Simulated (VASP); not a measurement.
# CuSi16 (a cell with a defect) in VASP: further runs

CuSi16 (a cell with a defect) is run at these levels: PBE; tasks: relaxation of the atoms.

Program: VASP 6.6.1. These are calculated values, not measurements. Logs are shortened: lines on timing, memory, paths and dates and some standing lists are left out, and cuts for length are marked.

## (1) The cell of the first run

The cell holds a defect, 17 atoms: a = 7.679 Å, b = 7.679 Å, c = 7.679 Å, α = 60.00°, β = 60.00°, γ = 60.00°.

## (2) Relaxation of the atoms, PBE

INCAR reads:

```
SYSTEM = CuSi16
PREC = Accurate ; ENCUT = 520
EDIFF = 1E-7 ; ISMEAR = 0
SIGMA = 0.05 ; LREAL = Auto
LASPH = .TRUE. ; NELM = 80
ALGO = Normal ; ISIF = 2
LWAVE = .FALSE. ; LCHARG = .FALSE.
GGA = PE ; IBRION = 2
NSW = 80 ; EDIFFG = -0.03
NELECT = 74.0
```

KPOINTS reads:

```
regular mesh
0
G
  2 2 2
  0 0 0
```

POSCAR reads:

```
CuSi16
1.0
    0.0000000000      5.4300000000      5.4300000000
    5.4300000000      0.0000000000      5.4300000000
    5.4300000000      5.4300000000      0.0000000000
Si Cu
16 1
Direct
    0.0000000000      0.0000000000      0.0000000000
    0.1250000000      0.1250000000      0.1250000000
    0.0000000000      0.0000000000      0.5000000000
    0.1250000000      0.1250000000      0.6250000000
    0.0000000000      0.5000000000      0.0000000000
    0.1250000000      0.6250000000      0.1250000000
    0.0000000000      0.5000000000      0.5000000000
    0.1250000000      0.6250000000      0.6250000000
    0.5000000000      0.0000000000      0.0000000000
    0.6250000000      0.1250000000      0.1250000000
    0.5000000000      0.0000000000      0.5000000000
    0.6250000000      0.1250000000      0.6250000000
    0.5000000000      0.5000000000      0.0000000000
    0.6250000000      0.6250000000      0.1250000000
    0.5000000000      0.5000000000      0.5000000000
    0.6250000000      0.6250000000      0.6250000000
    0.8158177000      0.8029785000      0.3033052000
```

Potentials or basis: VASP PAW PBE potentials, release 64 (Si, Cu).

Launch:

```sh
$ cat potpaw_PBE.64/Si/POTCAR potpaw_PBE.64/Cu/POTCAR > POTCAR
$ mpirun -np 1 vasp_std > vasp.out
```

OUTCAR:

```text
SYSTEM = CuSi16
   PREC = Accurate
   ENCUT = 520
   EDIFF = 1E-7
   ISMEAR = 0
   LREAL = Auto
   LASPH = .TRUE.
   NELM = 80
   ISIF = 2
   GGA = PE
   IBRION = 2
   NSW = 80
   EDIFFG = -0.03
   NELECT = 74.0

 ion  position               nearest neighbor table
   1  0.000  0.000  0.000-  17 2.24   4 2.35   6 2.35  10 2.35   2 2.35
   2  0.125  0.125  0.125-   1 2.35   3 2.35   5 2.35   9 2.35
   3  0.000  0.000  0.500-   2 2.35   4 2.35   8 2.35  12 2.35
   4  0.125  0.125  0.625-   1 2.35   3 2.35   7 2.35  11 2.35
   5  0.000  0.500  0.000-   2 2.35   6 2.35   8 2.35  14 2.35
   6  0.125  0.625  0.125-  17 2.18   5 2.35   7 2.35  13 2.35   1 2.35
   7  0.000  0.500  0.500-  17 2.24   6 2.35   8 2.35  16 2.35   4 2.35
   8  0.125  0.625  0.625-   3 2.35   5 2.35   7 2.35  15 2.35
   9  0.500  0.000  0.000-   2 2.35  10 2.35  12 2.35  14 2.35
  10  0.625  0.125  0.125-  17 2.27   9 2.35  11 2.35  13 2.35   1 2.35
  11  0.500  0.000  0.500-  17 2.32  10 2.35  12 2.35  16 2.35   4 2.35
  12  0.625  0.125  0.625-   3 2.35   9 2.35  11 2.35  15 2.35
  13  0.500  0.500  0.000-   6 2.35  10 2.35  14 2.35  16 2.35
  14  0.625  0.625  0.125-   5 2.35   9 2.35  13 2.35  15 2.35
  15  0.500  0.500  0.500-   8 2.35  12 2.35  14 2.35  16 2.35
  16  0.625  0.625  0.625-  17 2.26  11 2.35  13 2.35  15 2.35   7 2.35
  17  0.816  0.803  0.303-   6 2.18   7 2.24   1 2.24  16 2.26  10 2.27  11 2.32

  LATTYP: Found a face centered cubic cell.
 ALAT       =    10.8600000000

  Lattice vectors:

 A1 = (   0.0000000000,   5.4300000000,   5.4300000000)
 A2 = (   5.4300000000,   0.0000000000,   5.4300000000)
 A3 = (   5.4300000000,   5.4300000000,   0.0000000000)

Analysis of symmetry for initial positions (statically):
=====================================================================
 Subroutine PRICEL returns:
 Original cell was already a primitive cell.

 Routine SETGRP: Setting up the symmetry group for a
 face centered cubic supercell.

 Subroutine GETGRP returns: Found  1 space group operations
 (whereof  1 operations were pure point group operations)
 out of a pool of 48 trial point group operations.

The static configuration has the point symmetry C_1 .

Analysis of symmetry for dynamics (positions and initial velocities):
=====================================================================
 Subroutine PRICEL returns:
 Original cell was already a primitive cell.

 Routine SETGRP: Setting up the symmetry group for a
 face centered cubic supercell.

 Subroutine GETGRP returns: Found  1 space group operations
 (whereof  1 operations were pure point group operations)
 out of a pool of 48 trial point group operations.

The dynamic configuration has the point symmetry C_1 .

 Subroutine INISYM returns: Found  1 space group operations
 (whereof  1 operations are pure point group operations),
 and found     1 'primitive' translations

----------------------------------------------------------------------------------------

                                     Primitive cell

  volume of cell :     320.2060

  direct lattice vectors                    reciprocal lattice vectors
     0.000000000  5.430000000  5.430000000    -0.092081031  0.092081031  0.092081031
     5.430000000  0.000000000  5.430000000     0.092081031 -0.092081031  0.092081031
     5.430000000  5.430000000  0.000000000     0.092081031  0.092081031 -0.092081031

  length of vectors
     7.679179644  7.679179644  7.679179644     0.159489025  0.159489025  0.159489025

  position of ions in fractional coordinates (direct lattice)
     0.000000000  0.000000000  0.000000000
     0.125000000  0.125000000  0.125000000
     0.000000000  0.000000000  0.500000000
     0.125000000  0.125000000  0.625000000
     0.000000000  0.500000000  0.000000000
     0.125000000  0.625000000  0.125000000
[... 9 lines left out ...]
     0.625000000  0.625000000  0.625000000
     0.815817700  0.802978500  0.303305200

  ion indices of the primitive-cell ions
   primitive index   ion index
                 1           1
                 2           2
                 3           3
                 4           4
                 5           5
                 6           6
[... 9 lines left out ...]
                16          16
                17          17

----------------------------------------------------------------------------------------

 KPOINTS: regular mesh

Automatic generation of k-mesh.
 Grid dimensions read from file:
 generate k-points for:    2    2    2

 Generating k-lattice:

  Cartesian coordinates                     Fractional coordinates (reciprocal lattice)
    -0.046040516  0.046040516  0.046040516     0.500000000  0.000000000  0.000000000
     0.046040516 -0.046040516  0.046040516     0.000000000  0.500000000  0.000000000
     0.046040516  0.046040516 -0.046040516     0.000000000  0.000000000  0.500000000

  Length of vectors
     0.079744512  0.079744512  0.079744512

  Shift w.r.t. Gamma in fractional coordinates (k-lattice)
     0.000000000  0.000000000  0.000000000

 Subroutine IBZKPT returns following result:
 ===========================================

 Found      8 irreducible k-points:

 Following reciprocal coordinates:
            Coordinates               Weight
  0.000000  0.000000  0.000000      1.000000
  0.500000  0.000000  0.000000      1.000000
  0.000000  0.500000  0.000000      1.000000
  0.000000  0.000000  0.500000      1.000000
  0.500000  0.500000  0.500000      1.000000
  0.500000  0.500000  0.000000      1.000000
  0.000000  0.500000  0.500000      1.000000
  0.500000  0.000000  0.500000      1.000000
   k-points           NKPTS =      8   k-points in BZ     NKDIM =      8   number of bands    NBANDS=     46
   number of dos      NEDOS =    301   number of ions     NIONS =     17
   total plane-waves  NPLWV = 216000
   dimension x,y,z NGX =    60 NGY =   60 NGZ =   60
   dimension x,y,z NGXF=   120 NGYF=  120 NGZF=  120
   ions per type =              16   1
   NGX,Y,Z   is equivalent  to a cutoff of  12.99, 12.99, 12.99 a.u.
   NGXF,Y,Z  is equivalent  to a cutoff of  25.98, 25.98, 25.98 a.u.
 SYSTEM =  CuSi16
   PREC   = accura    normal or accurate (medium, high low for compatibility)
   ISTART =      0    job   : 0-new  1-cont  2-samecut
   ICHARG =      2    charge: 1-file 2-atom 10-const
   ISPIN  =      1    spin polarized calculation?
   LNONCOLLINEAR =      F non collinear calculations
   LSORBIT =      F    spin-orbit coupling
   LASPH  =      T    aspherical Exc in radial PAW
   ENCUT  =  520.0 eV  38.22 Ry    6.18 a.u.  14.28 14.28 14.28*2*pi/ulx,y,z
   NELM   =     80;   NELMIN=  2; NELMDL= -5     # of ELM steps
   EDIFF  = 0.1E-06   stopping-criterion for ELM
   LREAL  =      T    real-space projection
   EDIFFG = -.3E-01   stopping-criterion for IOM
   NSW    =     80    number of steps for IOM
   IBRION =      2    ionic relax: 0-MD 1-quasi-New 2-CG
   NFREE  =      1    steps in history (QN), initial steepest desc. (CG)
   ISIF   =      2    stress and relaxation
   ISYM   =      2    0-nonsym 1-usesym 2-fastsym
   POTIM  = 0.5000    time-step for ionic-motion
   TEBEG  =    0.0;   TEEND  =   0.0 temperature during run
   PSTRESS=    0.0 pullay stress
   NELECT =      74.0000    total number of electrons
   NUPDOWN=      -1.0000    fix difference up-down
   EMIN   =  10.00;   EMAX   =-10.00  energy-range for DOS
   EFERMI =   0.00;   METHOD = LEGACY
   ISMEAR =     0;   SIGMA  =   0.05  broadening in eV -4-tet -1-fermi 0-gaus
   EFERMI_NEDOS =   21; number of points for ismear=-14 and -15
   IALGO  =     38    algorithm
   IMIX   =      4    mixing-type and parameters
     AMIX     =   0.40;   BMIX     =  1.00
     AMIX_MAG =   1.60;   BMIX_MAG =  1.00
  volume/ion in A,a.u.               =      18.84       127.11
  Fermi-wavevector in a.u.,A,eV,Ry     =   1.004636  1.898488 13.732283  1.009294
  Thomas-Fermi vector in A             =   2.137265
   LORBIT       =      0    0 simple, 1 ext, 2 COOP (PROOUT), +10 PAW based schemes
   GGA     = PE    functional components
   LHFCALC =     F    Hartree Fock is set to
   AEXX    =    0.0000 exact exchange contribution
   IVDW    =     0    specifies the selected vdW correction
   LEPSILON=     F    determine dielectric tensor
   LRPA    =     F    only Hartree local field effects (RPA)
 conjugate gradient relaxation of ions
 non-spin polarized calculation
 Gauss-broadening in eV      SIGMA  =   0.05
  energy-cutoff  :      520.00
  volume of cell :      320.21
 maximum number of plane-waves:      8646
 NGX is ok and might be reduce to    60

--------------------------------------- Ionic step        1  -------------------------------------------

 number of electron      74.0000003 magnetization

 Free energy of the ion-electron system (eV)
  ---------------------------------------------------
  ext. energy  EPLUGINS =         0.00000000
  ---------------------------------------------------
  free energy    TOTEN  =       -93.54607965 eV

  energy without entropy =      -93.53694550  energy(sigma->0) =      -93.54151257

------------------------ aborting loop because EDIFF is reached ----------------------------------------

  FORCE on cell =-STRESS in cart. coord.  units (eV):
  Direction    XX          YY          ZZ          XY          YZ          ZX
  --------------------------------------------------------------------------------------
  -------------------------------------------------------------------------------------
  Total        2.3854647      2.2740894      2.2679141     -2.2976368     -2.1170796     -2.3008499
  in kB       11.9358704     11.3785949     11.3476963    -11.4964163    -10.5929834    -11.5124930
  external PRESSURE =      11.5540539 kB  Pullay stress =       0.0000000 kB
[... 134 lines left out ...]
  FREE ENERGIE OF THE ION-ELECTRON SYSTEM (eV)
  ---------------------------------------------------
  free  energy   TOTEN  =       -93.9940723201 eV

  energy  without entropy=      -93.9861266865  energy(sigma->0) =      -93.99009950

[... ionic steps 4 to 34 ...]

--------------------------------------- Ionic step       35  -------------------------------------------

 number of electron      74.0000001 magnetization

------------------------ aborting loop because EDIFF is reached ----------------------------------------

  FORCE on cell =-STRESS in cart. coord.  units (eV):
  Direction    XX          YY          ZZ          XY          YZ          ZX
  --------------------------------------------------------------------------------------
  -------------------------------------------------------------------------------------
  Total       -1.9728015     -1.4167375     -1.4171212      0.0878266     -0.6918018      0.0837153
  in kB       -9.8710758     -7.0887637     -7.0906834      0.4394476     -3.4614877      0.4188767
  external PRESSURE =      -8.0168410 kB  Pullay stress =       0.0000000 kB
[... 87 lines left out ...]
  energy  without entropy=      -94.2207576948  energy(sigma->0) =      -94.22140896

--------------------------------------- Ionic step       37  -------------------------------------------

 number of electron      74.0000001 magnetization

 Free energy of the ion-electron system (eV)
  ---------------------------------------------------
  ext. energy  EPLUGINS =         0.00000000
  ---------------------------------------------------
  free energy    TOTEN  =       -94.22259209 eV

  energy without entropy =      -94.22120658  energy(sigma->0) =      -94.22189933

 E-fermi :   6.3985     XC(G=0):  -9.6097

 val. band max:        6.3347587454   @ k =   0.0000   0.0000   0.0000
 cond. band min:       6.4623243877   @ k =   0.0000   0.0000   0.0000
 fundamental gap:      0.1275656423
 Fermi energy:         6.3985416066

 k-point     1 :       0.0000    0.0000    0.0000
  band No.  band energies     occupation
      1      -5.8946      2.00000
      2      -3.5299      2.00000
      3      -3.5119      2.00000
      4      -3.4892      2.00000
      5      -3.4676      2.00000
      6      -2.0115      2.00000
[... 425 lines left out ...]
  FREE ENERGIE OF THE ION-ELECTRON SYSTEM (eV)
  ---------------------------------------------------
  free  energy   TOTEN  =       -94.2225920899 eV

  energy  without entropy=      -94.2212065771  energy(sigma->0) =      -94.22189933

 reached required accuracy - stopping structural energy minimisation
```

It took 64 min on 1 thread of Intel Xeon 6975P-C (Granite Rapids), shared host; peak memory 0.54 GiB.

Results:

* Free energy: -94.2226 eV
* Energy gained by relaxing: 39.8 meV/atom
* Ionic steps: 37
* Largest force after relaxing: 0.027 eV/Å

Forces on the atoms (eV/Å):
```
Si  -0.010  0.019  0.004
Si   0.000 -0.001  0.008
Si  -0.010 -0.001 -0.001
Si  -0.003 -0.010 -0.010
Si   0.023 -0.003 -0.003
Si   0.010 -0.003 -0.004
Si  -0.009  0.003  0.019
Si  -0.001  0.008 -0.002
Si  -0.001  0.002 -0.003
Si  -0.010  0.015  0.003
Si   0.018 -0.008 -0.009
Si   0.013  0.004  0.005
Si  -0.016  0.001  0.000
Si  -0.012 -0.011 -0.011
Si  -0.001 -0.002  0.002
Si  -0.010  0.003  0.015
Cu   0.019 -0.014 -0.013
```

Step by step:
| step | energy change (eV) | largest force (eV/Å) | pressure (GPa) |
| --- | --- | --- | --- |
| 1 | 0.0000 | 2.2282 | 1.16 |
| 2 | -0.4474 | 0.6743 | 0.24 |
| 3 | -0.4480 | 0.6662 | 0.25 |
| 4 | -0.4946 | 0.3792 | 0.20 |
| 5 | -0.4997 | 0.3912 | 0.18 |
| 6 | -0.5225 | 0.1751 | 0.14 |
| 7 | -0.5310 | 0.3105 | 0.09 |
| 8 | -0.5494 | 0.2497 | 0.05 |
| 9 | -0.5901 | 0.1948 | -0.12 |
| 10 | -0.6033 | 0.4051 | -0.54 |
| 11 | -0.6095 | 0.2377 | -0.37 |
| 12 | -0.6276 | 0.1411 | -0.52 |
| 13 | -0.6278 | 0.1405 | -0.51 |
| 14 | -0.6315 | 0.1593 | -0.53 |
| 15 | -0.6321 | 0.1706 | -0.54 |
| 16 | -0.6352 | 0.1268 | -0.57 |
| 17 | -0.6362 | 0.1271 | -0.59 |
| 18 | -0.6393 | 0.1427 | -0.62 |
| 19 | -0.6409 | 0.1700 | -0.66 |
| 20 | -0.6434 | 0.1553 | -0.68 |
| 21 | -0.6489 | 0.1538 | -0.73 |
| 22 | -0.6497 | 0.2971 | -0.86 |
| 23 | -0.6512 | 0.2280 | -0.80 |
| 24 | -0.6554 | 0.1410 | -0.84 |
| 25 | -0.6577 | 0.1438 | -0.88 |
| 26 | -0.6613 | 0.1078 | -0.89 |
| 27 | -0.6637 | 0.1465 | -0.91 |
| 28 | -0.6679 | 0.0815 | -0.93 |
| 29 | -0.6691 | 0.0904 | -0.94 |
| 30 | -0.6716 | 0.0638 | -0.92 |
| 31 | -0.6717 | 0.0744 | -0.91 |
| 32 | -0.6734 | 0.0806 | -0.89 |
| 33 | -0.6738 | 0.1018 | -0.87 |
| 34 | -0.6751 | 0.0634 | -0.84 |
| 35 | -0.6760 | 0.0610 | -0.80 |
| 36 | -0.6760 | 0.0639 | -0.80 |
| 37 | -0.6765 | 0.0275 | -0.79 |

Final structure:
```cif
data_structure
_symmetry_space_group_name_H-M 'P 1'
_symmetry_Int_Tables_number 1
_cell_length_a 7.6792
_cell_length_b 7.6792
_cell_length_c 7.6792
_cell_angle_alpha 60.000
_cell_angle_beta 60.000
_cell_angle_gamma 60.000
_cell_volume 320.21
loop_
_atom_site_label
_atom_site_type_symbol
_atom_site_fract_x
_atom_site_fract_y
_atom_site_fract_z
_atom_site_occupancy
Si1 Si 0.00654 0.00144 0.99191 1
Si2 Si 0.12244 0.12643 0.12313 1
Si3 Si 0.99428 0.99570 0.49574 1
Si4 Si 0.11574 0.12055 0.62058 1
Si5 Si 0.01389 0.49882 0.99886 1
Si6 Si 0.15155 0.61728 0.11729 1
Si7 Si 0.00654 0.49189 0.50146 1
Si8 Si 0.12244 0.62311 0.62645 1
Si9 Si 0.49666 0.01272 0.99779 1
Si10 Si 0.61747 0.14207 0.12165 1
Si11 Si 0.48976 0.00420 0.50417 1
Si12 Si 0.62037 0.12510 0.62513 1
Si13 Si 0.52240 0.51005 0.01005 1
Si14 Si 0.63668 0.63878 0.13880 1
Si15 Si 0.49666 0.49776 0.51275 1
Si16 Si 0.61744 0.62166 0.64208 1
Cu1 Cu 0.78497 0.77542 0.27548 1
```

Levels at points of the mesh, in eV from the Fermi level:
```tsv
k point	band 33	band 34	band 35	band 36	band 37	band 38	band 39	band 40	band 41	band 42
(0.00, 0.00, 0.00)	-1.05	-1.01	-0.64	-0.18	-0.06	0.06	0.41	0.59	0.62	0.69
(0.50, 0.00, 0.00)	-2.03	-0.94	-0.87	-0.87	-0.80	0.50	1.15	1.25	1.32	1.43
(0.00, 0.50, 0.00)	-2.01	-0.94	-0.90	-0.84	-0.74	0.55	1.13	1.26	1.32	1.44
(0.00, 0.00, 0.50)	-2.01	-0.94	-0.90	-0.84	-0.74	0.55	1.13	1.26	1.32	1.44
(0.50, 0.50, 0.50)	-2.14	-0.91	-0.88	-0.64	-0.53	0.52	1.00	1.34	1.37	1.57
(0.50, 0.50, 0.00)	-1.83	-1.54	-1.46	-1.43	-1.08	0.66	1.00	1.95	2.06	2.17
(0.00, 0.50, 0.50)	-1.86	-1.51	-1.50	-1.41	-1.11	0.67	0.99	1.96	2.05	2.17
(0.50, 0.00, 0.50)	-1.83	-1.54	-1.46	-1.43	-1.08	0.66	1.00	1.95	2.06	2.17
```

Caveat: the k points lie up to 0.50 Å⁻¹ apart; the cell carries a net charge on a neutralising background, which shifts energy and pressure; the cell is charged against a uniform background, so pressure and absolute levels hang on convention.

(Continued in part 2 of 2.)
